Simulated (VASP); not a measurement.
# LiCl (Fm-3m) in VASP: notebook

LiCl is run at these levels: RPBE, r2SCAN; tasks: relaxation of cell and atoms.

Everything below comes from runs of VASP 6.6.1. Logs are shortened: lines on timing, memory, paths and dates and some standing lists are left out, and cuts for length are marked.

**1. The cell of the first run**

The structure is cubic, space group Fm-3m (No. 225). The conventional cell has a = 5.327 Å, b = 5.327 Å, c = 5.327 Å, α = 90.00°, β = 90.00°, γ = 90.00°. Cl (site symmetry m-3m) has 6 Li at 2.66 Å within 3.5 Å. Within 3.5 Å of Li (site symmetry m-3m) lie 6 Cl at 2.66 Å.

**2. Relaxation of cell and atoms, RPBE**

The input, INCAR:

```
PREC = Accurate ; ENCUT = 750
EDIFF = 1E-7 ; ISMEAR = 1
SIGMA = 0.01 ; LREAL = F
LASPH = T ; NELM = 120
ALGO = Normal ; ISIF = 3
LWAVE = F ; LCHARG = F
GGA = RP ; IBRION = 2
NSW = 60 ; EDIFFG = -0.01
GGA_COMPAT = F ; NELMIN = 4
```

The input, KPOINTS:

```
regular mesh
0
Gamma
  6 6 6
```

The input, POSCAR:

```
LiCl
1.0
    0.0000000000      2.6634960000      2.6634960000
    2.6634960000      0.0000000000      2.6634960000
    2.6634960000      2.6634960000      0.0000000000
Cl Li
1 1
Direct
    0.5000000000      0.5000000000      0.5000000000
    0.0000000000      0.0000000000      0.0000000000
```

Potentials or basis: VASP PAW PBE potentials, release 64 (Cl, Li_sv).

The run is started by

```sh
$ cat potpaw_PBE.64/Cl/POTCAR potpaw_PBE.64/Li_sv/POTCAR > POTCAR
$ mpirun -np 1 vasp_std > vasp.out
```

OUTCAR:

```text
PREC = Accurate
   ENCUT = 750
   EDIFF = 1E-7
   ISMEAR = 1
   LREAL = F
   LASPH = T
   NELM = 120
   ISIF = 3
   GGA = RP
   IBRION = 2
   NSW = 60
   EDIFFG = -0.01
   NELMIN = 4

 ion  position               nearest neighbor table
   1  0.500  0.500  0.500-
   2  0.000  0.000  0.000-

  LATTYP: Found a face centered cubic cell.
 ALAT       =     5.3269920000

  Lattice vectors:

 A1 = (   0.0000000000,   2.6634960000,   2.6634960000)
 A2 = (   2.6634960000,   0.0000000000,   2.6634960000)
 A3 = (   2.6634960000,   2.6634960000,   0.0000000000)

Analysis of symmetry for initial positions (statically):
=====================================================================
 Subroutine PRICEL returns:
 Original cell was already a primitive cell.

 Routine SETGRP: Setting up the symmetry group for a
 face centered cubic supercell.

 Subroutine GETGRP returns: Found 48 space group operations
 (whereof 48 operations were pure point group operations)
 out of a pool of 48 trial point group operations.

The static configuration has the point symmetry O_h .

Analysis of symmetry for dynamics (positions and initial velocities):
=====================================================================
 Subroutine PRICEL returns:
 Original cell was already a primitive cell.

 Routine SETGRP: Setting up the symmetry group for a
 face centered cubic supercell.

 Subroutine GETGRP returns: Found 48 space group operations
 (whereof 48 operations were pure point group operations)
 out of a pool of 48 trial point group operations.

The dynamic configuration has the point symmetry O_h .

 Subroutine INISYM returns: Found 48 space group operations
 (whereof 48 operations are pure point group operations),
 and found     1 'primitive' translations

----------------------------------------------------------------------------------------

                                     Primitive cell

  volume of cell :      37.7908

  direct lattice vectors                    reciprocal lattice vectors
     0.000000000  2.663496000  2.663496000    -0.187723203  0.187723203  0.187723203
     2.663496000  0.000000000  2.663496000     0.187723203 -0.187723203  0.187723203
     2.663496000  2.663496000  0.000000000     0.187723203  0.187723203 -0.187723203

  length of vectors
     3.766752167  3.766752167  3.766752167     0.325146125  0.325146125  0.325146125

  position of ions in fractional coordinates (direct lattice)
     0.500000000  0.500000000  0.500000000
     0.000000000  0.000000000  0.000000000

  ion indices of the primitive-cell ions
   primitive index   ion index
                 1           1
                 2           2

----------------------------------------------------------------------------------------

 KPOINTS: regular mesh

Automatic generation of k-mesh.
 Grid dimensions read from file:
 generate k-points for:    6    6    6

 Generating k-lattice:

  Cartesian coordinates                     Fractional coordinates (reciprocal lattice)
    -0.031287200  0.031287200  0.031287200     0.166666667  0.000000000  0.000000000
     0.031287200 -0.031287200  0.031287200     0.000000000  0.166666667  0.000000000
     0.031287200  0.031287200 -0.031287200     0.000000000  0.000000000  0.166666667

  Length of vectors
     0.054191021  0.054191021  0.054191021

  Shift w.r.t. Gamma in fractional coordinates (k-lattice)
     0.000000000  0.000000000  0.000000000

 Subroutine IBZKPT returns following result:
 ===========================================

 Found     16 irreducible k-points:

 Following reciprocal coordinates:
            Coordinates               Weight
  0.000000  0.000000  0.000000      1.000000
  0.166667  0.000000  0.000000      8.000000
  0.333333  0.000000  0.000000      8.000000
  0.500000  0.000000  0.000000      4.000000
  0.166667  0.166667  0.000000      6.000000
  0.333333  0.166667  0.000000     24.000000
[... 8 lines left out ...]
 -0.333333  0.333333  0.166667     24.000000
 -0.333333  0.500000  0.166667     12.000000
   k-points           NKPTS =     16   k-points in BZ     NKDIM =     16   number of bands    NBANDS=      9
   number of dos      NEDOS =    301   number of ions     NIONS =      2
   total plane-waves  NPLWV =  46656
   dimension x,y,z NGX =    36 NGY =   36 NGZ =   36
   dimension x,y,z NGXF=    72 NGYF=   72 NGZF=   72
   ions per type =               1   1
   NGX,Y,Z   is equivalent  to a cutoff of  15.89, 15.89, 15.89 a.u.
   NGXF,Y,Z  is equivalent  to a cutoff of  31.78, 31.78, 31.78 a.u.
 SYSTEM =  unknown system
   PREC   = accura    normal or accurate (medium, high low for compatibility)
   ISTART =      0    job   : 0-new  1-cont  2-samecut
   ICHARG =      2    charge: 1-file 2-atom 10-const
   ISPIN  =      1    spin polarized calculation?
   LNONCOLLINEAR =      F non collinear calculations
   LSORBIT =      F    spin-orbit coupling
   LASPH  =      T    aspherical Exc in radial PAW
   ENCUT  =  750.0 eV  55.12 Ry    7.42 a.u.   8.41  8.41  8.41*2*pi/ulx,y,z
   NELM   =    120;   NELMIN=  4; NELMDL= -5     # of ELM steps
   EDIFF  = 0.1E-06   stopping-criterion for ELM
   LREAL  =      F    real-space projection
   EDIFFG = -.1E-01   stopping-criterion for IOM
   NSW    =     60    number of steps for IOM
   IBRION =      2    ionic relax: 0-MD 1-quasi-New 2-CG
   NFREE  =      1    steps in history (QN), initial steepest desc. (CG)
   ISIF   =      3    stress and relaxation
   ISYM   =      2    0-nonsym 1-usesym 2-fastsym
   POTIM  = 0.5000    time-step for ionic-motion
   TEBEG  =    0.0;   TEEND  =   0.0 temperature during run
   PSTRESS=    0.0 pullay stress
   NELECT =      10.0000    total number of electrons
   NUPDOWN=      -1.0000    fix difference up-down
   EMIN   =  10.00;   EMAX   =-10.00  energy-range for DOS
   EFERMI =   0.00;   METHOD = LEGACY
   ISMEAR =     1;   SIGMA  =   0.01  broadening in eV -4-tet -1-fermi 0-gaus
   EFERMI_NEDOS =   21; number of points for ismear=-14 and -15
   IALGO  =     38    algorithm
   IMIX   =      4    mixing-type and parameters
     AMIX     =   0.40;   BMIX     =  1.00
     AMIX_MAG =   1.60;   BMIX_MAG =  1.00
  volume/ion in A,a.u.               =      18.90       127.51
  Fermi-wavevector in a.u.,A,eV,Ry     =   1.051024  1.986148 15.029706  1.104652
  Thomas-Fermi vector in A             =   2.186051
   LORBIT       =      0    0 simple, 1 ext, 2 COOP (PROOUT), +10 PAW based schemes
   GGA     = RP    functional components
   LHFCALC =     F    Hartree Fock is set to
   AEXX    =    0.0000 exact exchange contribution
   IVDW    =     0    specifies the selected vdW correction
   LEPSILON=     F    determine dielectric tensor
   LRPA    =     F    only Hartree local field effects (RPA)
 conjugate gradient relaxation of ions
 non-spin polarized calculation
 Methfessel and Paxton  Order N= 1 SIGMA  =   0.01
  energy-cutoff  :      750.00
  volume of cell :       37.79
 maximum number of plane-waves:      1807
 NGX is ok and might be reduce to    36

--------------------------------------- Ionic step        1  -------------------------------------------

 number of electron      10.0000000 magnetization

 number of electron       9.9999999 magnetization

 Free energy of the ion-electron system (eV)
  ---------------------------------------------------
  ext. energy  EPLUGINS =         0.00000000
  ---------------------------------------------------
  free energy    TOTEN  =        -7.01763030 eV

  energy without entropy =       -7.01763835  energy(sigma->0) =       -7.01763298

 E-fermi :  -0.1004     XC(G=0):  -8.0021

 val. band max:       -0.1088674670   @ k =   0.0000   0.0000   0.0000
 cond. band min:       5.8957320978   @ k =   0.0000   0.0000   0.0000
 fundamental gap:      6.0045995648
 Fermi energy:        -0.1004486558

 k-point     1 :       0.0000    0.0000    0.0000
  band No.  band energies     occupation
      1     -44.1323      2.00000
      2     -13.1338      2.00000
      3      -0.1089      2.00000
      4      -0.1089      2.00000
      5      -0.1089      2.00000
      6       5.8957      0.00000
      7      11.8317      0.00000
      8      11.8317      0.00000
      9      11.8317      0.00000

 k-point     2 :       0.1667    0.0000    0.0000
  band No.  band energies     occupation
      1     -44.1319      2.00000
      2     -13.0345      2.00000
      3      -0.8184      2.00000
      4      -0.1643      2.00000
      5      -0.1643      2.00000
      6       6.5784      0.00000
      7      10.7519      0.00000
      8      11.3293      0.00000
      9      11.3293      0.00000
[... 224 lines left out ...]
 POSITION                                       TOTAL-FORCE (eV/Angst)
 -----------------------------------------------------------------------------------
      2.64640      2.64640      2.64640         0.000000     -0.000000      0.000000
      2.64640      2.64640      0.00000         0.000000      0.000000     -0.000000
 -----------------------------------------------------------------------------------
    total drift:                                0.000000      0.000000      0.000000

  FREE ENERGIE OF THE ION-ELECTRON SYSTEM (eV)
  ---------------------------------------------------
  free  energy   TOTEN  =        -7.0217070677 eV

  energy  without entropy=       -7.0217070677  energy(sigma->0) =       -7.02170707

--------------------------------------- Ionic step        3  -------------------------------------------

 number of electron       9.9999998 magnetization

 Free energy of the ion-electron system (eV)
  ---------------------------------------------------
  ext. energy  EPLUGINS =         0.00000000
  ---------------------------------------------------
  free energy    TOTEN  =        -7.02367588 eV

  energy without entropy =       -7.02367588  energy(sigma->0) =       -7.02367588

 E-fermi :   0.2776     XC(G=0):  -8.1868

 val. band max:        0.1748561838   @ k =   0.0000   0.0000   0.0000
 cond. band min:       6.3902593307   @ k =   0.0000   0.0000   0.0000
 fundamental gap:      6.2154031469
 Fermi energy:         0.2776269221

 k-point     1 :       0.0000    0.0000    0.0000
  band No.  band energies     occupation
      1     -43.7479      2.00000
      2     -12.9781      2.00000
      3       0.1749      2.00000
      4       0.1749      2.00000
      5       0.1749      2.00000
      6       6.3903      0.00000
      7      12.1577      0.00000
      8      12.1577      0.00000
      9      12.1577      0.00000

 k-point     2 :       0.1667    0.0000    0.0000
  band No.  band energies     occupation
      1     -43.7474      2.00000
      2     -12.8683      2.00000
      3      -0.5808      2.00000
      4       0.1148      2.00000
      5       0.1148      2.00000
      6       7.0741      0.00000
      7      11.1179      0.00000
      8      11.6995      0.00000
      9      11.6995      0.00000
[... 188 lines left out ...]
 POSITION                                       TOTAL-FORCE (eV/Angst)
 -----------------------------------------------------------------------------------
      2.62571      2.62571      2.62571        -0.000000     -0.000000     -0.000000
      0.00000      0.00000      0.00000         0.000000      0.000000      0.000000
 -----------------------------------------------------------------------------------
    total drift:                                0.000000      0.000000      0.000000

  FREE ENERGIE OF THE ION-ELECTRON SYSTEM (eV)
  ---------------------------------------------------
  free  energy   TOTEN  =        -7.0236758771 eV

  energy  without entropy=       -7.0236758771  energy(sigma->0) =       -7.02367588

 reached required accuracy - stopping structural energy minimisation
```

It took 28 s on 1 thread of Intel Xeon (Emerald Rapids), shared host; peak memory 0.2 GiB.

Results:

| Item | Value |
| --- | --- |
| Free energy | -7.0237 eV |
| Relaxed volume | 18.10 Å³/atom |
| Relaxed cell | a = 3.713 Å, b = 3.713 Å, c = 3.713 Å, α = 60.00°, β = 60.00°, γ = 60.00° |
| Space group after relaxing (to 0.1 Å) | Fm-3m (No. 225) |
| Energy gained by relaxing | 3.0 meV/atom |
| Ionic steps | 3 |
| Pressure after relaxing | -0.1 GPa |
| Band gap on the k mesh | 6.22 eV |

The path:
```
step  energy change (eV)  largest force (eV/Å)  pressure (GPa)  volume (Å³)
   1              0.0000                0.0000           -1.13        37.79
   2             -0.0041                0.0000           -0.67        37.07
   3             -0.0060                0.0000           -0.05        36.20
```

Final structure:
```yaml
crystal:
  lattice:
    - [0.00000, 2.62571, 2.62571]
    - [2.62571, 0.00000, 2.62571]
    - [2.62571, 2.62571, 0.00000]
  atoms:
    - { symbol: Cl, position: [0.50000, 0.50000, 0.50000] }
    - { symbol: Li, position: [0.00000, 0.00000, 0.00000] }
```

Levels at points of the mesh, in eV from the valence-band top:
```csv
k point,band 3,band 4,band 5,band 6,band 7,band 8
"(0.00, 0.00, 0.00)",0.00,0.00,0.00,6.22,11.98,11.98
"(0.50, 0.00, 0.00)",-2.48,-0.22,-0.22,6.92,9.62,9.62
"(0.50, 0.50, 0.00)",-2.53,-0.96,-0.96,7.90,8.57,12.10
```

Caveat: the PAW data sets were made with another functional, which shifts forces and pressure a little.

(Continued in part 2 of 2.)
